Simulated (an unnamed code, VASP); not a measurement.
# AlGa3N4 in VASP and in the unnamed code

```xyz
8
Lattice="4.6687 0.2912 0.2912 0.2912 4.6687 0.2912 0.2912 0.2912 4.6687" Properties=species:S:1:pos:R:3 pbc="T T T"
Al    0.0000    0.0000    0.0000
Ga    2.4800    2.4800    0.2912
Ga    2.4800    0.2912    2.4800
Ga    0.2912    2.4800    2.4800
N     3.8152    3.8152    1.5844
N     3.8152    1.5844    3.8152
N     1.5844    3.8152    3.8152
N     1.2876    1.2876    1.2876
```

Alike in both runs: task single point; functional LDA; k mesh 6 × 6 × 6; occupations gaussian, width 0.05 eV; no spin polarisation.

```csv
,VASP,unnamed code
version,VASP 6.6.1,unnamed code
potentials or method,"VASP PAW LDA potentials, release 64 (Al, Ga_d, N)","scalar-relativistic, plane waves, PAW"
plane-wave cutoff (eV),520,520
valence electrons in the cell,62,62
```

VASP gave:

- gap on the k mesh at the Fermi level (eV): 0.51
- least direct gap on the mesh (eV): 0.51
- pressure (GPa): -15.3
- traceless stress, the component that is largest in VASP (GPa): -14.03
- rms of the force components (eV/Å): 0.235

Q: Which values does the unnamed code return?

A: gap on the k mesh at the Fermi level (eV): 0.52; least direct gap on the mesh (eV): 0.52; pressure (GPa): -15.9; traceless stress, the component that is largest in VASP (GPa): -13.79; rms of the force components (eV/Å): 0.262.

The unnamed code warns that its potentials were made for another functional, while VASP's fit it. LDA's correlation is that of Perdew and Zunger in VASP and of Perdew and Wang (1992) in the unnamed code. Atom by atom the forces differ by 0.029 eV/Å (rms over components).

How long it took:

- unnamed code: 7.8 s of wall time on 2 threads of an Arm Neoverse V2, started by `dft run input.yaml --threads 2 --pin off --max-ram 4096MiB --backend cpu --events-out ev --progress --plain --runs-dir out`.

Each time is that of a single run on a shared host, so it is rough. A run may also have computed things that aren't shown. The unnamed code was a development build.
